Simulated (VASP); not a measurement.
# LiBe2S3 (P-3m1) in VASP: single point with PBE

Aim: the single point of LiBe2S3 with PBE.

Everything below comes from runs of VASP 6.6.1. Logs are shortened: lines on timing, memory, paths and dates and some standing lists are left out, and cuts for length are marked.

## (1) The cell of the first run

Symmetry: P-3m1, No. 164, trigonal system. The conventional cell has a = 3.289 Å, b = 3.289 Å, c = 8.868 Å, α = 90.00°, β = 90.00°, γ = 120.00°. Within 3.4 Å of Li (site symmetry -3m) lie 6 S at 2.58 Å and 6 Li at 3.29 Å and 6 Be at 3.30 Å. Be (site symmetry 3m) has 6 S at 2.13 to 2.57 Å within 2.8 Å. S (site symmetry -3m) has 6 Be at 2.57 Å and 12 S at 3.29 Å within 3.4 Å. Within 2.8 Å of S (site symmetry 3m) lie 3 Be at 2.13 Å and 3 Li at 2.58 Å.

## (2) Single point, PBE

INCAR

```
  PREC = Accurate
  ENCUT = 750
  EDIFF = 1E-6
  ISMEAR = 0
  SIGMA = 0.1
  LREAL = False
  LASPH = True
  NELM = 120
  ALGO = Normal
  ISIF = 2
  LWAVE = False
  LCHARG = False
  GGA = PE
  NBANDS = 22
  GGA_COMPAT = False
```

KPOINTS

```
regular mesh
0
Gamma
  6 6 2
```

POSCAR

```
LiBe2S3
1.0
    3.2894376127      0.0000000000      0.0000000000
   -1.6447188064      2.8487365368      0.0000000000
    0.0000000000      0.0000000000      8.8679211682
Li Be S
1 2 3
Direct
    0.0000000000      0.0000000000      0.5000000000
    0.6666666667      0.3333333333      0.1951335669
    0.3333333333      0.6666666667      0.8048664331
    0.0000000000      0.0000000000      0.0000000000
    0.3333333333      0.6666666667      0.3031299818
    0.6666666667      0.3333333333      0.6968700182
```

Potentials or basis: VASP PAW PBE potentials, release 64 (Li_sv, Be, S).

Command:

```
$ cat potpaw_PBE.64/Li_sv/POTCAR potpaw_PBE.64/Be/POTCAR potpaw_PBE.64/S/POTCAR > POTCAR
$ mpirun -np 1 vasp_std > vasp.out
```

OUTCAR:

```text
PREC = Accurate
   ENCUT = 750
   EDIFF = 1E-6
   ISMEAR = 0
   LREAL = False
   LASPH = True
   NELM = 120
   ISIF = 2
   GGA = PE

 ion  position               nearest neighbor table
   1  0.000  0.000  0.500-   5 2.58   6 2.58   6 2.58   5 2.58   6 2.58   5 2.58
   2  0.667  0.333  0.195-   5 2.13   5 2.13   5 2.13   4 2.57   4 2.57   4 2.57
   3  0.333  0.667  0.805-   6 2.13   6 2.13   6 2.13   4 2.57   4 2.57   4 2.57
   4  0.000  0.000  0.000-   2 2.57   3 2.57   2 2.57   3 2.57   2 2.57   3 2.57
   5  0.333  0.667  0.303-   2 2.13   2 2.13   2 2.13   1 2.58   1 2.58   1 2.58
   6  0.667  0.333  0.697-   3 2.13   3 2.13   3 2.13   1 2.58   1 2.58   1 2.58

  LATTYP: Found a hexagonal cell.
 ALAT       =     3.2894376127
 C/A-ratio  =     2.6958775974

  Lattice vectors:

 A1 = (   3.2894376127,   0.0000000000,   0.0000000000)
 A2 = (  -1.6447188064,   2.8487365368,   0.0000000000)
 A3 = (   0.0000000000,   0.0000000000,   8.8679211682)

Analysis of symmetry for initial positions (statically):
=====================================================================
 Subroutine PRICEL returns:
 Original cell was already a primitive cell.

 Routine SETGRP: Setting up the symmetry group for a
 hexagonal supercell.

 Subroutine GETGRP returns: Found 12 space group operations
 (whereof 12 operations were pure point group operations)
 out of a pool of 24 trial point group operations.

The static configuration has the point symmetry D_3d.

Analysis of symmetry for dynamics (positions and initial velocities):
=====================================================================
 Subroutine PRICEL returns:
 Original cell was already a primitive cell.

 Routine SETGRP: Setting up the symmetry group for a
 hexagonal supercell.

 Subroutine GETGRP returns: Found 12 space group operations
 (whereof 12 operations were pure point group operations)
 out of a pool of 24 trial point group operations.

The dynamic configuration has the point symmetry D_3d.

 Subroutine INISYM returns: Found 12 space group operations
 (whereof 12 operations are pure point group operations),
 and found     1 'primitive' translations

----------------------------------------------------------------------------------------

                                     Primitive cell

  volume of cell :      83.0990

  direct lattice vectors                    reciprocal lattice vectors
     3.289437613  0.000000000  0.000000000     0.304003334  0.175516407  0.000000000
    -1.644718806  2.848736537  0.000000000     0.000000000  0.351032813  0.000000000
     0.000000000  0.000000000  8.867921168     0.000000000  0.000000000  0.112766000

  length of vectors
     3.289437613  3.289437613  8.867921168     0.351032813  0.351032813  0.112766000

  position of ions in fractional coordinates (direct lattice)
     0.000000000  0.000000000  0.500000000
     0.666666667  0.333333333  0.195133567
     0.333333333  0.666666667  0.804866433
     0.000000000  0.000000000  0.000000000
     0.333333333  0.666666667  0.303129982
     0.666666667  0.333333333  0.696870018

  ion indices of the primitive-cell ions
   primitive index   ion index
                 1           1
                 2           2
                 3           3
                 4           4
                 5           5
                 6           6

----------------------------------------------------------------------------------------

 KPOINTS: regular mesh

Automatic generation of k-mesh.
 Grid dimensions read from file:
 generate k-points for:    6    6    2

 Generating k-lattice:

  Cartesian coordinates                     Fractional coordinates (reciprocal lattice)
     0.050667222  0.029252734  0.000000000     0.166666667  0.000000000  0.000000000
     0.000000000  0.058505469  0.000000000     0.000000000  0.166666667  0.000000000
     0.000000000  0.000000000  0.056383000     0.000000000  0.000000000  0.500000000

  Length of vectors
     0.058505469  0.058505469  0.056383000

  Shift w.r.t. Gamma in fractional coordinates (k-lattice)
     0.000000000  0.000000000  0.000000000

 Subroutine IBZKPT returns following result:
 ===========================================

 Found     14 irreducible k-points:

 Following reciprocal coordinates:
            Coordinates               Weight
  0.000000  0.000000  0.000000      1.000000
  0.166667 -0.000000  0.000000      6.000000
  0.333333  0.000000  0.000000      6.000000
  0.500000 -0.000000  0.000000      3.000000
  0.166667  0.166667  0.000000      6.000000
  0.333333  0.166667  0.000000     12.000000
  0.333333  0.333333  0.000000      2.000000
  0.000000  0.000000  0.500000      1.000000
  0.166667 -0.000000  0.500000      6.000000
  0.333333  0.000000  0.500000      6.000000
  0.500000 -0.000000  0.500000      3.000000
  0.166667  0.166667  0.500000      6.000000
  0.333333  0.166667  0.500000     12.000000
  0.333333  0.333333  0.500000      2.000000
   k-points           NKPTS =     14   k-points in BZ     NKDIM =     14   number of bands    NBANDS=     22
   number of dos      NEDOS =    301   number of ions     NIONS =      6
   total plane-waves  NPLWV =  72000
   dimension x,y,z NGX =    30 NGY =   30 NGZ =   80
   dimension x,y,z NGXF=    60 NGYF=   60 NGZF=  160
   ions per type =               1   2   3
   NGX,Y,Z   is equivalent  to a cutoff of  15.16, 15.16, 15.00 a.u.
   NGXF,Y,Z  is equivalent  to a cutoff of  30.32, 30.32, 30.00 a.u.
 SYSTEM =  unknown system
   PREC   = accura    normal or accurate (medium, high low for compatibility)
   ISTART =      0    job   : 0-new  1-cont  2-samecut
   ICHARG =      2    charge: 1-file 2-atom 10-const
   ISPIN  =      1    spin polarized calculation?
   LNONCOLLINEAR =      F non collinear calculations
   LSORBIT =      F    spin-orbit coupling
   LASPH  =      T    aspherical Exc in radial PAW
   ENCUT  =  750.0 eV  55.12 Ry    7.42 a.u.   7.35  7.35 19.80*2*pi/ulx,y,z
   NELM   =    120;   NELMIN=  2; NELMDL= -5     # of ELM steps
   EDIFF  = 0.1E-05   stopping-criterion for ELM
   LREAL  =      F    real-space projection
   EDIFFG = 0.1E-04   stopping-criterion for IOM
   NSW    =      0    number of steps for IOM
   IBRION =     -1    ionic relax: 0-MD 1-quasi-New 2-CG
   NFREE  =      0    steps in history (QN), initial steepest desc. (CG)
   ISIF   =      2    stress and relaxation
   ISYM   =      2    0-nonsym 1-usesym 2-fastsym
   POTIM  = 0.5000    time-step for ionic-motion
   TEBEG  =    0.0;   TEEND  =   0.0 temperature during run
   PSTRESS=    0.0 pullay stress
   NELECT =      25.0000    total number of electrons
   NUPDOWN=      -1.0000    fix difference up-down
   EMIN   =  10.00;   EMAX   =-10.00  energy-range for DOS
   EFERMI =   0.00;   METHOD = LEGACY
   ISMEAR =     0;   SIGMA  =   0.10  broadening in eV -4-tet -1-fermi 0-gaus
   EFERMI_NEDOS =   21; number of points for ismear=-14 and -15
   IALGO  =     38    algorithm
   IMIX   =      4    mixing-type and parameters
     AMIX     =   0.40;   BMIX     =  1.00
     AMIX_MAG =   1.60;   BMIX_MAG =  1.00
  volume/ion in A,a.u.               =      13.85        93.46
  Fermi-wavevector in a.u.,A,eV,Ry     =   1.096957  2.072948 16.372088  1.203315
  Thomas-Fermi vector in A             =   2.233308
   LORBIT       =      0    0 simple, 1 ext, 2 COOP (PROOUT), +10 PAW based schemes
   GGA     = PE    functional components
   LHFCALC =     F    Hartree Fock is set to
   AEXX    =    0.0000 exact exchange contribution
   IVDW    =     0    specifies the selected vdW correction
   LEPSILON=     F    determine dielectric tensor
   LRPA    =     F    only Hartree local field effects (RPA)
 non-spin polarized calculation
 Gauss-broadening in eV      SIGMA  =   0.10
  energy-cutoff  :      750.00
  volume of cell :       83.10
 maximum number of plane-waves:      3916
 NGX is ok and might be reduce to    30

 number of electron      24.9999994 magnetization

 Free energy of the ion-electron system (eV)
  ---------------------------------------------------
  ext. energy  EPLUGINS =         0.00000000
  ---------------------------------------------------
  free energy    TOTEN  =       -25.72083204 eV

  energy without entropy =      -25.71101214  energy(sigma->0) =      -25.71592209

 E-fermi :   4.6989     XC(G=0):  -9.9622

 val. band max:        4.6680644055   @ k =   0.5000  -0.0000   0.5000
 cond. band min:       4.7924155154   @ k =   0.3333   0.0000   0.0000
 fundamental gap:      0.1243511099
 Fermi energy:         4.6989005579

 k-point     1 :       0.0000    0.0000    0.0000
  band No.  band energies     occupation
      1     -40.5427      2.00000
      2      -9.3088      2.00000
      3      -8.6359      2.00000
      4      -7.7105      2.00000
      5      -0.3970      2.00000
      6       0.8802      2.00000
[... 14 lines left out ...]
     21      13.0387      0.00000
     22      13.9825      0.00000

 k-point     2 :       0.1667   -0.0000    0.0000
  band No.  band energies     occupation
      1     -40.5413      2.00000
      2      -8.9749      2.00000
      3      -8.3260      2.00000
      4      -7.4355      2.00000
      5      -0.0779      2.00000
      6       1.0263      2.00000
[... 14 lines left out ...]
     21      13.2289      0.00000
     22      13.3099      0.00000

 k-point     3 :       0.3333    0.0000    0.0000
  band No.  band energies     occupation
      1     -40.5385      2.00000
      2      -8.0874      2.00000
      3      -7.5619      2.00000
      4      -6.8270      2.00000
      5      -0.2341      2.00000
      6       0.1162      2.00000
[... 14 lines left out ...]
     21      12.7879      0.00000
     22      12.9707      0.00000
[... 226 lines left out ...]
 k-point    13 :       0.3333    0.1667    0.5000
  band No.  band energies     occupation
      1     -40.5371      2.00000
      2      -7.3675      2.00000
      3      -7.1546      2.00000
      4      -6.5346      2.00000
      5      -0.7440      2.00000
      6      -0.3018      2.00000
[... 14 lines left out ...]
     21      13.0327      0.00000
     22      13.4385      0.00000

 k-point    14 :       0.3333    0.3333    0.5000
  band No.  band energies     occupation
      1     -40.5364      2.00000
      2      -6.8400      2.00000
      3      -6.8400      2.00000
      4      -6.5880      2.00000
      5      -0.2922      2.00000
      6      -0.2922      2.00000
[... 14 lines left out ...]
     21      14.6500      0.00000
     22      14.7159      0.00000

------------------------ aborting loop because EDIFF is reached ----------------------------------------

  FORCE on cell =-STRESS in cart. coord.  units (eV):
  Direction    XX          YY          ZZ          XY          YZ          ZX
  --------------------------------------------------------------------------------------
  -------------------------------------------------------------------------------------
  Total        0.0241679      0.0241679     -0.1155757     -0.0000000      0.0000000     -0.0000000
  in kB        0.4659645      0.4659645     -2.2283389     -0.0000000      0.0000000     -0.0000000
  external PRESSURE =      -0.4321366 kB  Pullay stress =       0.0000000 kB

 VOLUME and BASIS-vectors are now :
 -----------------------------------------------------------------------------
  energy-cutoff  :      750.00
  volume of cell :       83.10
      direct lattice vectors                 reciprocal lattice vectors
     3.289437613  0.000000000  0.000000000     0.304003334  0.175516407  0.000000000
    -1.644718806  2.848736537  0.000000000     0.000000000  0.351032813  0.000000000
     0.000000000  0.000000000  8.867921168     0.000000000  0.000000000  0.112766000

 POSITION                                       TOTAL-FORCE (eV/Angst)
 -----------------------------------------------------------------------------------
      0.00000      0.00000      4.43396        -0.000000      0.000000      0.000000
      1.64472      0.94958      1.73043        -0.000000     -0.000000     -0.042179
     -0.00000      1.89916      7.13749        -0.000000      0.000000      0.042179
      0.00000      0.00000      0.00000        -0.000000      0.000000      0.000000
     -0.00000      1.89916      2.68813        -0.000000      0.000000      0.019473
      1.64472      0.94958      6.17979         0.000000     -0.000000     -0.019473
 -----------------------------------------------------------------------------------
    total drift:                               -0.000000      0.000000     -0.000000

  FREE ENERGIE OF THE ION-ELECTRON SYSTEM (eV)
  ---------------------------------------------------
  free  energy   TOTEN  =       -25.7208320439 eV

  energy  without entropy=      -25.7110121440  energy(sigma->0) =      -25.71592209
```

It took 53 s on 1 thread of Intel Xeon 8481C, shared host; peak memory 0.26 GiB.

What came out:

- Free energy: -25.7208 eV
- Pressure: 0.0 GPa
- Largest force: 0.042 eV/Å
- Band gap on the k mesh: zero (an odd number of electrons rules out a gap without spin polarisation)

Forces in eV/Å, atoms in the order of the input:
```
Li   0.000  0.000  0.000
Be   0.000  0.000 -0.042
Be   0.000  0.000  0.042
S    0.000  0.000  0.000
S    0.000  0.000  0.019
S    0.000  0.000 -0.019
```

Caveat: the k points lie up to 0.37 Å⁻¹ apart, too coarse for converged energies and pressures of a metal; an odd number of electrons without spin polarisation forces a metal; a magnetic or distorted state may lie lower.

The gap in the log of VASP goes by the Fermi energy; the results here count the filled bands.